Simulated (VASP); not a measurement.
# Ca3CdF8 (Cmmm) in VASP: single point with r2SCAN

Aim: the single point of Ca3CdF8 with r2SCAN.

All numbers are computed with VASP 6.6.1; they aren't measurements. Logs are shortened: lines on timing, memory, paths and dates and some standing lists are left out, and cuts for length are marked.

## (1) The cell of the first run

It takes space group Cmmm (No. 65, orthorhombic). Conventional cell: a = 7.679 Å, b = 10.854 Å, c = 3.835 Å, α = 90.00°, β = 90.00°, γ = 90.00°. Within 3.1 Å of Ca (site symmetry 2/m) lie 8 F at 2.35 Å. Within 3.1 Å of Ca (site symmetry mmm) lie 8 F at 2.35 to 2.36 Å. Within 3.1 Å of F (site symmetry m) lie 1 Cd at 2.34 Å and 3 Ca at 2.35 to 2.36 Å and 6 F at 2.71 to 2.72 Å. F (site symmetry m2m) has 4 Ca at 2.35 Å and 6 F at 2.72 Å within 3.1 Å. Within 3.1 Å of F (site symmetry m2m) lie 2 Cd at 2.34 Å and 2 Ca at 2.35 Å and 6 F at 2.70 to 2.72 Å. Cd (site symmetry mmm) has 8 F at 2.34 Å within 3.1 Å.

## (2) Single point, r2SCAN

File POSCAR:

```
Ca3CdF8
1.0
    3.8394915705     -5.4268058284      0.0000000000
    3.8394915705      5.4268058284      0.0000000000
    0.0000000000      0.0000000000      3.8351405034
Ca F Cd
3 8 1
Direct
    0.0000000000      0.5000000000      0.0000000000
    0.0000000000      0.0000000000      0.5000000000
    0.5000000000      0.0000000000      0.0000000000
    0.3757082200      0.1261540443      0.5000000000
    0.1261540443      0.3757082200      0.5000000000
    0.8746346378      0.1253653622      0.0000000000
    0.6243384309      0.3756615691      0.0000000000
    0.3756615691      0.6243384309      0.0000000000
    0.1253653622      0.8746346378      0.0000000000
    0.8738459557      0.6242917800      0.5000000000
    0.6242917800      0.8738459557      0.5000000000
    0.5000000000      0.5000000000      0.5000000000
```

File INCAR.step1:

```
SYSTEM = Ca3CdF8
  PREC = Accurate
  ENCUT = 520
  ISMEAR = 0
  SIGMA = 0.01
  LREAL = .FALSE.
  LASPH = .TRUE.
  NELM = 60
  NBANDS = 61
  GGA = PE
  ALGO = Normal
  EDIFF = 1E-4
  LWAVE = .TRUE.
  LCHARG = .FALSE.
```

File INCAR.step2:

```
SYSTEM = Ca3CdF8
  PREC = Accurate
  ENCUT = 520
  EDIFF = 1E-6
  ISMEAR = 0
  SIGMA = 0.01
  LREAL = .FALSE.
  LASPH = .TRUE.
  NELM = 60
  ALGO = Normal
  ISIF = 2
  LWAVE = .FALSE.
  LCHARG = .TRUE.
  METAGGA = R2SCAN
  LMIXTAU = .TRUE.
  LELF = .TRUE.
  LVHAR = .TRUE.
  NBANDS = 61
  ISTART = 1
```

File KPOINTS:

```
Automatic mesh
0
G
  4 4 6
  0 0 0
```

Potentials or basis: VASP PAW PBE potentials, release 64 (Ca_sv, F, Cd).

Run with:

```console
cat potpaw_PBE.64/Ca_sv/POTCAR potpaw_PBE.64/F/POTCAR potpaw_PBE.64/Cd/POTCAR > POTCAR
cp INCAR.step1 INCAR
mpirun -np 1 vasp_std > vasp.out
cp INCAR.step2 INCAR
mpirun -np 1 vasp_std > vasp.out
```

OUTCAR:

```text
SYSTEM = Ca3CdF8
   PREC = Accurate
   ENCUT = 520
   EDIFF = 1E-6
   ISMEAR = 0
   LREAL = .FALSE.
   LASPH = .TRUE.
   NELM = 60
   ISIF = 2
   METAGGA = R2SCAN
   ISTART = 1

 ion  position               nearest neighbor table
   1  0.000  0.500  0.000-   6 2.35   9 2.35   5 2.35  10 2.35   5 2.35  10 2.35   8 2.35   7 2.35

   2  0.000  0.000  0.500-   6 2.35   9 2.35   6 2.35   9 2.35  10 2.36  11 2.36   4 2.36   5 2.36

   3  0.500  0.000  0.000-   6 2.35   9 2.35   4 2.35  11 2.35   4 2.35  11 2.35   7 2.35   8 2.35

   4  0.376  0.126  0.500-  12 2.34   3 2.35   3 2.35   2 2.36
   5  0.126  0.376  0.500-  12 2.34   1 2.35   1 2.35   2 2.36
   6  0.875  0.125  0.000-   1 2.35   3 2.35   2 2.35   2 2.35
   7  0.624  0.376  0.000-  12 2.34  12 2.34   3 2.35   1 2.35
   8  0.376  0.624  0.000-  12 2.34  12 2.34   1 2.35   3 2.35
   9  0.125  0.875  0.000-   1 2.35   3 2.35   2 2.35   2 2.35
  10  0.874  0.624  0.500-  12 2.34   1 2.35   1 2.35   2 2.36
  11  0.624  0.874  0.500-  12 2.34   3 2.35   3 2.35   2 2.36
  12  0.500  0.500  0.500-   4 2.34   5 2.34  10 2.34  11 2.34   7 2.34   8 2.34   7 2.34   8 2.34

  LATTYP: Found a base centered orthorhombic cell.
 ALAT       =     7.6789831410
 B/A-ratio  =     1.4134178260
 C/A-ratio  =     0.4994333798

  Lattice vectors:

 A1 = (   3.8394915705,  -5.4268058284,   0.0000000000)
 A2 = (   3.8394915705,   5.4268058284,   0.0000000000)
 A3 = (   0.0000000000,   0.0000000000,   3.8351405034)

Analysis of symmetry for initial positions (statically):
=====================================================================
 Subroutine PRICEL returns:
 Original cell was already a primitive cell.

 Routine SETGRP: Setting up the symmetry group for a
 base centered orthorhombic supercell.

 Subroutine GETGRP returns: Found  8 space group operations
 (whereof  8 operations were pure point group operations)
 out of a pool of  8 trial point group operations.

The static configuration has the point symmetry D_2h.

Analysis of symmetry for dynamics (positions and initial velocities):
=====================================================================
 Subroutine PRICEL returns:
 Original cell was already a primitive cell.

 Routine SETGRP: Setting up the symmetry group for a
 base centered orthorhombic supercell.

 Subroutine GETGRP returns: Found  8 space group operations
 (whereof  8 operations were pure point group operations)
 out of a pool of  8 trial point group operations.

The dynamic configuration has the point symmetry D_2h.

 Subroutine INISYM returns: Found  8 space group operations
 (whereof  8 operations are pure point group operations),
 and found     1 'primitive' translations

----------------------------------------------------------------------------------------

                                     Primitive cell

  volume of cell :     159.8193

  direct lattice vectors                    reciprocal lattice vectors
     3.839491570 -5.426805828  0.000000000     0.130225576 -0.092135229  0.000000000
     3.839491570  5.426805828  0.000000000     0.130225576  0.092135229  0.000000000
     0.000000000  0.000000000  3.835140503     0.000000000  0.000000000  0.260746640

  length of vectors
     6.647700130  6.647700130  3.835140503     0.159523042  0.159523042  0.260746640

  position of ions in fractional coordinates (direct lattice)
     0.000000000  0.500000000  0.000000000
     0.000000000  0.000000000  0.500000000
     0.500000000  0.000000000  0.000000000
     0.375708220  0.126154044  0.500000000
     0.126154044  0.375708220  0.500000000
     0.874634638  0.125365362  0.000000000
     0.624338431  0.375661569  0.000000000
     0.375661569  0.624338431  0.000000000
     0.125365362  0.874634638  0.000000000
     0.873845956  0.624291780  0.500000000
     0.624291780  0.873845956  0.500000000
     0.500000000  0.500000000  0.500000000

  ion indices of the primitive-cell ions
   primitive index   ion index
                 1           1
                 2           2
                 3           3
                 4           4
                 5           5
                 6           6
                 7           7
                 8           8
                 9           9
                10          10
                11          11
                12          12

----------------------------------------------------------------------------------------

 KPOINTS: Automatic mesh

Automatic generation of k-mesh.
 Grid dimensions read from file:
 generate k-points for:    4    4    6

 Generating k-lattice:

  Cartesian coordinates                     Fractional coordinates (reciprocal lattice)
     0.032556394 -0.023033807  0.000000000     0.250000000  0.000000000  0.000000000
     0.032556394  0.023033807  0.000000000     0.000000000  0.250000000  0.000000000
     0.000000000  0.000000000  0.043457773     0.000000000  0.000000000  0.166666667

  Length of vectors
     0.039880761  0.039880761  0.043457773

  Shift w.r.t. Gamma in fractional coordinates (k-lattice)
     0.000000000  0.000000000  0.000000000

 Subroutine IBZKPT returns following result:
 ===========================================

 Found     28 irreducible k-points:

 Following reciprocal coordinates:
            Coordinates               Weight
  0.000000  0.000000  0.000000      1.000000
  0.250000  0.000000  0.000000      4.000000
  0.500000  0.000000  0.000000      2.000000
  0.250000  0.250000  0.000000      2.000000
  0.500000  0.250000  0.000000      4.000000
 -0.250000  0.250000  0.000000      2.000000
[... 16 lines left out ...]
  0.250000  0.000000  0.500000      4.000000
  0.500000  0.000000  0.500000      2.000000
 [... further k-points ...]
   k-points           NKPTS =     28   k-points in BZ     NKDIM =     28   number of bands    NBANDS=     61
   number of dos      NEDOS =    301   number of ions     NIONS =     12
   total plane-waves  NPLWV =  75000
   dimension x,y,z NGX =    50 NGY =   50 NGZ =   30
   dimension x,y,z NGXF=   100 NGYF=  100 NGZF=   60
   ions per type =               3   8   1
   NGX,Y,Z   is equivalent  to a cutoff of  12.50, 12.50, 13.00 a.u.
   NGXF,Y,Z  is equivalent  to a cutoff of  25.01, 25.01, 26.01 a.u.
 SYSTEM =  Ca3CdF8
   PREC   = accura    normal or accurate (medium, high low for compatibility)
   ISTART =      1    job   : 0-new  1-cont  2-samecut
   ICHARG =      0    charge: 1-file 2-atom 10-const
   ISPIN  =      1    spin polarized calculation?
   LNONCOLLINEAR =      F non collinear calculations
   LSORBIT =      F    spin-orbit coupling
   LASPH  =      T    aspherical Exc in radial PAW
   ENCUT  =  520.0 eV  38.22 Ry    6.18 a.u.  12.36 12.36  7.13*2*pi/ulx,y,z
   NELM   =     60;   NELMIN=  2; NELMDL=  0     # of ELM steps
   EDIFF  = 0.1E-05   stopping-criterion for ELM
   LREAL  =      F    real-space projection
   EDIFFG = 0.1E-04   stopping-criterion for IOM
   NSW    =      0    number of steps for IOM
   IBRION =     -1    ionic relax: 0-MD 1-quasi-New 2-CG
   NFREE  =      0    steps in history (QN), initial steepest desc. (CG)
   ISIF   =      2    stress and relaxation
   ISYM   =      2    0-nonsym 1-usesym 2-fastsym
   POTIM  = 0.5000    time-step for ionic-motion
   TEBEG  =    0.0;   TEEND  =   0.0 temperature during run
   PSTRESS=    0.0 pullay stress
   NELECT =      98.0000    total number of electrons
   NUPDOWN=      -1.0000    fix difference up-down
   EMIN   =  10.00;   EMAX   =-10.00  energy-range for DOS
   EFERMI =   0.00;   METHOD = LEGACY
   ISMEAR =     0;   SIGMA  =   0.01  broadening in eV -4-tet -1-fermi 0-gaus
   EFERMI_NEDOS =   21; number of points for ismear=-14 and -15
   IALGO  =     38    algorithm
   IMIX   =      4    mixing-type and parameters
     AMIX     =   0.40;   BMIX     =  1.00
     AMIX_MAG =   1.60;   BMIX_MAG =  1.00
  volume/ion in A,a.u.               =      13.32        89.88
  Fermi-wavevector in a.u.,A,eV,Ry     =   1.390829  2.628286 26.319185  1.934406
  Thomas-Fermi vector in A             =   2.514727
   LORBIT       =      0    0 simple, 1 ext, 2 COOP (PROOUT), +10 PAW based schemes
   METAGGA = R2SCAN    functional components
   LHFCALC =     F    Hartree Fock is set to
   AEXX    =    0.0000 exact exchange contribution
   IVDW    =     0    specifies the selected vdW correction
   LEPSILON=     F    determine dielectric tensor
   LRPA    =     F    only Hartree local field effects (RPA)
 non-spin polarized calculation
 Gauss-broadening in eV      SIGMA  =   0.01
  energy-cutoff  :      520.00
  volume of cell :      159.82
 maximum number of plane-waves:      4330
 NGX is ok and might be reduce to    50
   NGX = 25   NGY = 25   NGZ = 15

 number of electron      98.0000021 magnetization

 Free energy of the ion-electron system (eV)
  ---------------------------------------------------
  ext. energy  EPLUGINS =         0.00000000
  ---------------------------------------------------
  free energy    TOTEN  =      -111.54894820 eV

  energy without entropy =     -111.54894820  energy(sigma->0) =     -111.54894820

 E-fermi :  -1.3420     XC(G=0): -10.4918

 val. band max:       -1.4900963151   @ k =   0.0000   0.0000   0.5000
 cond. band min:       4.4998434717   @ k =   0.0000   0.0000   0.0000
 fundamental gap:      5.9899397868
 Fermi energy:        -1.3419913994

 k-point     1 :       0.0000    0.0000    0.0000
  band No.  band energies     occupation
      1     -38.8465      2.00000
      2     -38.8003      2.00000
      3     -38.7960      2.00000
      4     -22.9994      2.00000
      5     -22.8762      2.00000
      6     -22.7646      2.00000
[... 53 lines left out ...]
     60       9.2573      0.00000
     61       9.4652      0.00000

 k-point     2 :       0.2500    0.0000    0.0000
  band No.  band energies     occupation
      1     -38.8444      2.00000
      2     -38.8010      2.00000
      3     -38.7974      2.00000
      4     -22.9674      2.00000
      5     -22.9190      2.00000
      6     -22.7838      2.00000
[... 1397 lines left out ...]
     60       9.4979      0.00000
     61       9.5490      0.00000

 k-point    24 :       0.5000    0.0000    0.5000
  band No.  band energies     occupation
      1     -38.8257      2.00000
      2     -38.7897      2.00000
      3     -38.7897      2.00000
      4     -22.9221      2.00000
      5     -22.9080      2.00000
      6     -22.8062      2.00000
[... 53 lines left out ...]
     60       9.4825      0.00000
     61       9.5858      0.00000

 [... further k-points ...]
[... 5 lines left out ...]
  --------------------------------------------------------------------------------------
  -------------------------------------------------------------------------------------
  Total        0.7263306      0.7269017      0.7354224      0.0000000      0.0000000      0.0000000
  in kB        7.2814131      7.2871377      7.3725572      0.0000000      0.0000000      0.0000000
  external PRESSURE =       7.3137027 kB  Pullay stress =       0.0000000 kB

 VOLUME and BASIS-vectors are now :
 -----------------------------------------------------------------------------
  energy-cutoff  :      520.00
  volume of cell :      159.82
      direct lattice vectors                 reciprocal lattice vectors
     3.839491570 -5.426805828  0.000000000     0.130225576 -0.092135229  0.000000000
     3.839491570  5.426805828  0.000000000     0.130225576  0.092135229  0.000000000
     0.000000000  0.000000000  3.835140503     0.000000000  0.000000000  0.260746640

 POSITION                                       TOTAL-FORCE (eV/Angst)
 -----------------------------------------------------------------------------------
      1.91975      2.71340      0.00000         0.000000     -0.000000     -0.000000
      0.00000      0.00000      1.91757         0.000000     -0.000000     -0.000000
      1.91975     -2.71340      0.00000         0.000000     -0.000000     -0.000000
      1.92690     -1.35428      1.91757        -0.011539     -0.006018     -0.000000
      1.92690      1.35428      1.91757        -0.011539      0.006018     -0.000000
      3.83949     -4.06614      0.00000         0.000000      0.000668     -0.000000
      3.83949     -1.34952      0.00000         0.000000     -0.015225     -0.000000
      3.83949      1.34952      0.00000         0.000000      0.015225     -0.000000
      3.83949      4.06614      0.00000         0.000000     -0.000668      0.000000
      5.75209     -1.35428      1.91757         0.011539     -0.006018     -0.000000
      5.75209      1.35428      1.91757         0.011539      0.006018     -0.000000
      3.83949      0.00000      1.91757         0.000000      0.000000     -0.000000
 -----------------------------------------------------------------------------------
    total drift:                                0.000000      0.000000     -0.000000

  FREE ENERGIE OF THE ION-ELECTRON SYSTEM (eV)
  ---------------------------------------------------
  free  energy   TOTEN  =      -111.5489481978 eV

  energy  without entropy=     -111.5489481978  energy(sigma->0) =     -111.54894820
```

Wall time 27 min (1 thread of Intel Xeon 8259CL, shared host); peak memory 0.44 GiB.

What came out:

```
Free energy            : -111.5489 eV
Pressure               : 0.7 GPa
Largest force          : 0.015 eV/Å
Band gap on the k mesh : 5.99 eV (least direct gap 6.05 eV)
```

Forces in eV/Å, atoms in the order of the input:
```
Ca   0.000  0.000  0.000
Ca   0.000  0.000  0.000
Ca   0.000  0.000  0.000
F   -0.012 -0.006  0.000
F   -0.012  0.006  0.000
F    0.000  0.001  0.000
F    0.000 -0.015  0.000
F    0.000  0.015  0.000
F    0.000 -0.001  0.000
F    0.012 -0.006  0.000
F    0.012  0.006  0.000
Cd   0.000  0.000  0.000
```

Caveat: the PAW data sets were made with another functional, which shifts forces and pressure a little. A k mesh can miss the band edges.
